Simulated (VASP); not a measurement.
# MoSeS in VASP: single point with LDA

Aim: the single point of MoSeS with LDA.

All numbers are computed with VASP 6.6.1; they aren't measurements. Logs are shortened: lines on timing, memory, paths and dates and some standing lists are left out, and cuts for length are marked.

## (1) The cell of the first run

The cell holds a sheet with vacuum, 3 atoms: a = 3.181 Å, b = 3.181 Å, c = 30.200 Å, α = 90.00°, β = 90.00°, γ = 120.00°.

## (2) Single point, LDA

Input file INCAR:

```
SYSTEM = MoSeS
PREC = Accurate
ENCUT = 400
EDIFF = 1E-6
ISMEAR = 0
SIGMA = 0.03
LREAL = .FALSE.
LASPH = .TRUE.
NELM = 120
ALGO = Normal
ISIF = 2
LWAVE = .FALSE.
LCHARG = .TRUE.
LDIPOL = .TRUE.
IDIPOL = 3
DIPOL = 0.5 0.5 0.284
GGA = CA
LELF = .TRUE.
LVHAR = .TRUE.
LVACPOTAV = .TRUE.
NBANDS = 20
GGA_COMPAT = .FALSE.
NELMDL = -8
```

Input file KPOINTS:

```
regular mesh
0
G
  12 12 1
  0 0 0
```

Input file POSCAR:

```
MoSeS
1.0
    3.1813231382      0.0000000000      0.0000000000
   -1.5906615691      2.7551066554      0.0000000000
    0.0000000000      0.0000000000     30.1999999990
S Mo Se
1 1 1
Direct
    0.6666666667      0.3333333333      0.2318149768
    0.3333333333      0.6666666667      0.2821044613
    0.6666666667      0.3333333333      0.3380673170
```

Potentials or basis: VASP PAW LDA potentials, release 64 (S, Mo_sv, Se).

Launch:

```bash
$ cat potpaw_LDA.64/S/POTCAR potpaw_LDA.64/Mo_sv/POTCAR potpaw_LDA.64/Se/POTCAR > POTCAR
$ mpirun -np 1 vasp_std > vasp.out
```

OUTCAR:

```text
SYSTEM = MoSeS
   PREC = Accurate
   ENCUT = 400
   EDIFF = 1E-6
   ISMEAR = 0
   LREAL = .FALSE.
   LASPH = .TRUE.
   NELM = 120
   ISIF = 2
   GGA = CA
   NELMDL = -8

 ion  position               nearest neighbor table
   1  0.667  0.333  0.232-   2 2.38   2 2.38   2 2.38
   2  0.333  0.667  0.282-   1 2.38   1 2.38   1 2.38   3 2.50   3 2.50   3 2.50
   3  0.667  0.333  0.338-   2 2.50   2 2.50   2 2.50

  LATTYP: Found a hexagonal cell.
 ALAT       =     3.1813231382
 C/A-ratio  =     9.4929055261

  Lattice vectors:

 A1 = (   3.1813231382,   0.0000000000,   0.0000000000)
 A2 = (  -1.5906615691,   2.7551066554,   0.0000000000)
 A3 = (   0.0000000000,   0.0000000000,  30.1999999990)

Analysis of symmetry for initial positions (statically):
=====================================================================
 Subroutine PRICEL returns:
 Original cell was already a primitive cell.

 Routine SETGRP: Setting up the symmetry group for a
 hexagonal supercell.

 Subroutine GETGRP returns: Found  6 space group operations
 (whereof  6 operations were pure point group operations)
 out of a pool of 24 trial point group operations.

The static configuration has the point symmetry C_3v.

Analysis of symmetry for dynamics (positions and initial velocities):
=====================================================================
 Subroutine PRICEL returns:
 Original cell was already a primitive cell.

 Routine SETGRP: Setting up the symmetry group for a
 hexagonal supercell.

 Subroutine GETGRP returns: Found  6 space group operations
 (whereof  6 operations were pure point group operations)
 out of a pool of 24 trial point group operations.

The dynamic configuration has the point symmetry C_3v.

 Subroutine INISYM returns: Found  6 space group operations
 (whereof  6 operations are pure point group operations),
 and found     1 'primitive' translations

----------------------------------------------------------------------------------------

                                     Primitive cell

  volume of cell :     264.6995

  direct lattice vectors                    reciprocal lattice vectors
     3.181323138  0.000000000  0.000000000     0.314334620  0.181481178  0.000000000
    -1.590661569  2.755106655  0.000000000     0.000000000  0.362962355  0.000000000
     0.000000000  0.000000000 30.199999999     0.000000000  0.000000000  0.033112583

  length of vectors
     3.181323138  3.181323138 30.199999999     0.362962355  0.362962355  0.033112583

  position of ions in fractional coordinates (direct lattice)
     0.666666667  0.333333333  0.231814977
     0.333333333  0.666666667  0.282104461
     0.666666667  0.333333333  0.338067317

  ion indices of the primitive-cell ions
   primitive index   ion index
                 1           1
                 2           2
                 3           3

----------------------------------------------------------------------------------------

 KPOINTS: regular mesh

Automatic generation of k-mesh.
 Grid dimensions read from file:
 generate k-points for:   12   12    1

 Generating k-lattice:

  Cartesian coordinates                     Fractional coordinates (reciprocal lattice)
     0.026194552  0.015123431  0.000000000     0.083333333 -0.000000000  0.000000000
     0.000000000  0.030246863  0.000000000     0.000000000  0.083333333  0.000000000
     0.000000000  0.000000000  0.033112583     0.000000000  0.000000000  1.000000000

  Length of vectors
     0.030246863  0.030246863  0.033112583

  Shift w.r.t. Gamma in fractional coordinates (k-lattice)
     0.000000000  0.000000000  0.000000000

 Subroutine IBZKPT returns following result:
 ===========================================

 Found     19 irreducible k-points:

 Following reciprocal coordinates:
            Coordinates               Weight
  0.000000  0.000000  0.000000      1.000000
  0.083333  0.000000  0.000000      6.000000
  0.166667  0.000000  0.000000      6.000000
  0.250000  0.000000  0.000000      6.000000
  0.333333  0.000000  0.000000      6.000000
  0.416667  0.000000  0.000000      6.000000
[... 11 lines left out ...]
  0.333333  0.250000  0.000000     12.000000
  0.333333  0.333333  0.000000      2.000000
   k-points           NKPTS =     19   k-points in BZ     NKDIM =     19   number of bands    NBANDS=     20
   number of dos      NEDOS =    301   number of ions     NIONS =      3
   total plane-waves  NPLWV = 115200
   dimension x,y,z NGX =    24 NGY =   24 NGZ =  200
   dimension x,y,z NGXF=    48 NGYF=   48 NGZF=  400
   ions per type =               1   1   1
   NGX,Y,Z   is equivalent  to a cutoff of  12.54, 12.54, 11.01 a.u.
   NGXF,Y,Z  is equivalent  to a cutoff of  25.08, 25.08, 22.02 a.u.
 SYSTEM =  MoSeS
   PREC   = accura    normal or accurate (medium, high low for compatibility)
   ISTART =      0    job   : 0-new  1-cont  2-samecut
   ICHARG =      2    charge: 1-file 2-atom 10-const
   ISPIN  =      1    spin polarized calculation?
   LNONCOLLINEAR =      F non collinear calculations
   LSORBIT =      F    spin-orbit coupling
   LASPH  =      T    aspherical Exc in radial PAW
   ENCUT  =  400.0 eV  29.40 Ry    5.42 a.u.   5.19  5.19 49.25*2*pi/ulx,y,z
   NELM   =    120;   NELMIN=  2; NELMDL= -8     # of ELM steps
   EDIFF  = 0.1E-05   stopping-criterion for ELM
   LREAL  =      F    real-space projection
   EDIFFG = 0.1E-04   stopping-criterion for IOM
   NSW    =      0    number of steps for IOM
   IBRION =     -1    ionic relax: 0-MD 1-quasi-New 2-CG
   NFREE  =      0    steps in history (QN), initial steepest desc. (CG)
   ISIF   =      2    stress and relaxation
   ISYM   =      2    0-nonsym 1-usesym 2-fastsym
   POTIM  = 0.5000    time-step for ionic-motion
   TEBEG  =    0.0;   TEEND  =   0.0 temperature during run
   PSTRESS=    0.0 pullay stress
   NELECT =      26.0000    total number of electrons
   NUPDOWN=      -1.0000    fix difference up-down
   EMIN   =  10.00;   EMAX   =-10.00  energy-range for DOS
   EFERMI =   0.00;   METHOD = LEGACY
   ISMEAR =     0;   SIGMA  =   0.03  broadening in eV -4-tet -1-fermi 0-gaus
   EFERMI_NEDOS =   21; number of points for ismear=-14 and -15
   IALGO  =     38    algorithm
   IMIX   =      4    mixing-type and parameters
     AMIX     =   0.40;   BMIX     =  1.00
     AMIX_MAG =   1.60;   BMIX_MAG =  1.00
  volume/ion in A,a.u.               =      88.23       595.43
  Fermi-wavevector in a.u.,A,eV,Ry     =   0.755350  1.427405  7.762853  0.570554
  Thomas-Fermi vector in A             =   1.853224
   LORBIT       =      0    0 simple, 1 ext, 2 COOP (PROOUT), +10 PAW based schemes
   GGA     = CA    functional components
   LHFCALC =     F    Hartree Fock is set to
   AEXX    =    0.0000 exact exchange contribution
   IVDW    =     0    specifies the selected vdW correction
   LEPSILON=     F    determine dielectric tensor
   LRPA    =     F    only Hartree local field effects (RPA)
 non-spin polarized calculation
 Gauss-broadening in eV      SIGMA  =   0.03
  energy-cutoff  :      400.00
  volume of cell :      264.70
 maximum number of plane-waves:      4846
 NGX is ok and might be reduce to    24

 number of electron      26.0000000 magnetization

 dipolmoment           0.000000      0.000000     -0.033806 electrons x Angstroem

 Free energy of the ion-electron system (eV)
  ---------------------------------------------------
  ext. energy  EPLUGINS =         0.00000000
  ---------------------------------------------------
  free energy    TOTEN  =       -23.41220975 eV

  energy without entropy =      -23.41220975  energy(sigma->0) =      -23.41220975

 E-fermi :  -3.1105     XC(G=0):  -2.6928

 val. band max:       -3.2666371374   @ k =   0.3333   0.3333   0.0000
 cond. band min:      -1.5072744216   @ k =   0.3333   0.3333   0.0000
 fundamental gap:      1.7593627158
 Fermi energy:        -3.1104530312

 k-point     1 :       0.0000    0.0000    0.0000
  band No.  band energies     occupation
      1     -63.6281      2.00000
      2     -38.0305      2.00000
      3     -37.7573      2.00000
      4     -37.7573      2.00000
      5     -17.6993      2.00000
      6     -16.2651      2.00000
[... 12 lines left out ...]
     19       2.4555      0.00000
     20       2.5378      0.00000

 k-point     2 :       0.0833    0.0000    0.0000
  band No.  band energies     occupation
      1     -63.6254      2.00000
      2     -38.0251      2.00000
      3     -37.7839      2.00000
      4     -37.7633      2.00000
      5     -17.5923      2.00000
      6     -16.2127      2.00000
[... 12 lines left out ...]
     19       2.6170      0.00000
     20       2.6883      0.00000

 k-point     3 :       0.1667    0.0000    0.0000
  band No.  band energies     occupation
      1     -63.6182      2.00000
      2     -38.0102      2.00000
      3     -37.8561      2.00000
      4     -37.7797      2.00000
      5     -17.2862      2.00000
      6     -16.0634      2.00000
[... 12 lines left out ...]
     19       3.0334      0.00000
     20       3.0882      0.00000

 k-point     4 :       0.2500    0.0000    0.0000
  band No.  band energies     occupation
      1     -63.6083      2.00000
      2     -37.9900      2.00000
      3     -37.9536      2.00000
      4     -37.8021      2.00000
      5     -16.8277      2.00000
      6     -15.8423      2.00000
[... 12 lines left out ...]
     19       3.6425      0.00000
     20       3.7252      0.00000

 k-point     5 :       0.3333    0.0000    0.0000
  band No.  band energies     occupation
      1     -63.5984      2.00000
      2     -38.0495      2.00000
      3     -37.9696      2.00000
      4     -37.8245      2.00000
      5     -16.3047      2.00000
      6     -15.5943      2.00000
[... 12 lines left out ...]
     19       4.2089      0.00000
     20       4.4717      0.00000

 k-point     6 :       0.4167    0.0000    0.0000
  band No.  band energies     occupation
      1     -63.5911      2.00000
      2     -38.1187      2.00000
      3     -37.9545      2.00000
      4     -37.8408      2.00000
      5     -15.8648      2.00000
      6     -15.3842      2.00000
[... 12 lines left out ...]
     19       4.2448      0.00000
     20       4.4735      0.00000

 k-point     7 :       0.5000    0.0000    0.0000
  band No.  band energies     occupation
      1     -63.5884      2.00000
      2     -38.1438      2.00000
      3     -37.9491      2.00000
      4     -37.8467      2.00000
      5     -15.6904      2.00000
      6     -15.2952      2.00000
[... 12 lines left out ...]
     19       4.4651      0.00000
     20       4.7357      0.00000
[... 162 lines left out ...]
 k-point    15 :       0.3333    0.1667    0.0000
  band No.  band energies     occupation
      1     -63.5885      2.00000
      2     -38.0957      2.00000
      3     -37.9491      2.00000
      4     -37.8967      2.00000
      5     -15.7134      2.00000
      6     -15.2885      2.00000
[... 12 lines left out ...]
     19       4.9136      0.00000
     20       5.4516      0.00000

 k-point    16 :       0.4167    0.1667    0.0000
  band No.  band energies     occupation
      1     -63.5861      2.00000
      2     -38.1122      2.00000
      3     -37.9443      2.00000
      4     -37.9072      2.00000
      5     -15.5621      2.00000
      6     -15.2040      2.00000
[... 12 lines left out ...]
     19       5.4171      0.00000
     20       5.9112      0.00000

 k-point    17 :       0.2500    0.2500    0.0000
  band No.  band energies     occupation
      1     -63.5885      2.00000
      2     -38.0729      2.00000
      3     -37.9491      2.00000
      4     -37.9201      2.00000
      5     -15.7212      2.00000
      6     -15.2859      2.00000
[... 12 lines left out ...]
     19       4.9202      0.00000
     20       5.2465      0.00000

 k-point    18 :       0.3333    0.2500    0.0000
  band No.  band energies     occupation
      1     -63.5848      2.00000
      2     -38.0777      2.00000
      3     -37.9587      2.00000
      4     -37.9417      2.00000
      5     -15.4875      2.00000
      6     -15.1489      2.00000
[... 12 lines left out ...]
     19       4.7389      0.00000
     20       5.7811      0.00000

 k-point    19 :       0.3333    0.3333    0.0000
  band No.  band energies     occupation
      1     -63.5835      2.00000
      2     -38.0489      2.00000
      3     -38.0033      2.00000
      4     -37.9389      2.00000
      5     -15.4047      2.00000
      6     -15.0924      2.00000
[... 12 lines left out ...]
     19       3.9297      0.00000
     20       6.1262      0.00000

------------------------ aborting loop because EDIFF is reached ----------------------------------------

  FORCE on cell =-STRESS in cart. coord.  units (eV):
  Direction    XX          YY          ZZ          XY          YZ          ZX
  --------------------------------------------------------------------------------------
  -------------------------------------------------------------------------------------
  Total        0.0443881      0.0443881      0.0721019     -0.0000000      0.0000000     -0.0000000
  in kB        0.2686730      0.2686730      0.4364196     -0.0000000      0.0000000     -0.0000000
  external PRESSURE =       0.3245885 kB  Pullay stress =       0.0000000 kB

 VOLUME and BASIS-vectors are now :
 -----------------------------------------------------------------------------
  energy-cutoff  :      400.00
  volume of cell :      264.70
      direct lattice vectors                 reciprocal lattice vectors
     3.181323138  0.000000000  0.000000000     0.314334620  0.181481178  0.000000000
    -1.590661569  2.755106655  0.000000000     0.000000000  0.362962355  0.000000000
     0.000000000  0.000000000 30.199999999     0.000000000  0.000000000  0.033112583

 POSITION                                       TOTAL-FORCE (eV/Angst)
 -----------------------------------------------------------------------------------
      1.59066      0.91837      7.00081         0.000000      0.000000     -0.020549
     -0.00000      1.83674      8.51955        -0.000000      0.000000     -0.060246
      1.59066      0.91837     10.20963         0.000000      0.000000      0.080794
 -----------------------------------------------------------------------------------
    total drift:                               -0.000000     -0.000000      0.000831

  FREE ENERGIE OF THE ION-ELECTRON SYSTEM (eV)
  ---------------------------------------------------
  free  energy   TOTEN  =       -23.4122097510 eV

  energy  without entropy=      -23.4122097510  energy(sigma->0) =      -23.41220975

 vacuum level on the upper side and lower side of the slab         2.274         2.972
```

Run time: 3.4 min. Hardware: 1 thread of Intel Xeon (Emerald Rapids), shared host; peak memory 0.29 GiB.

What came out:

| Property | Result |
| --- | --- |
| Free energy | -23.4122 eV |
| Largest force | 0.081 eV/Å |
| Band gap on the k mesh | 1.76 eV |

Forces on the atoms (eV/Å):
```
S    0.000  0.000 -0.021
Mo   0.000  0.000 -0.060
Se   0.000  0.000  0.081
```

Levels at points of the mesh, in eV from the valence-band top:
```
           k point  band 11  band 12  band 13  band 14  band 15  band 16
(0.00, 0.00, 0.00)    -1.15    -1.15    -0.10     3.03     3.03     3.41
(0.50, 0.00, 0.00)    -1.92    -0.62    -0.61     2.31     2.71     3.84
```
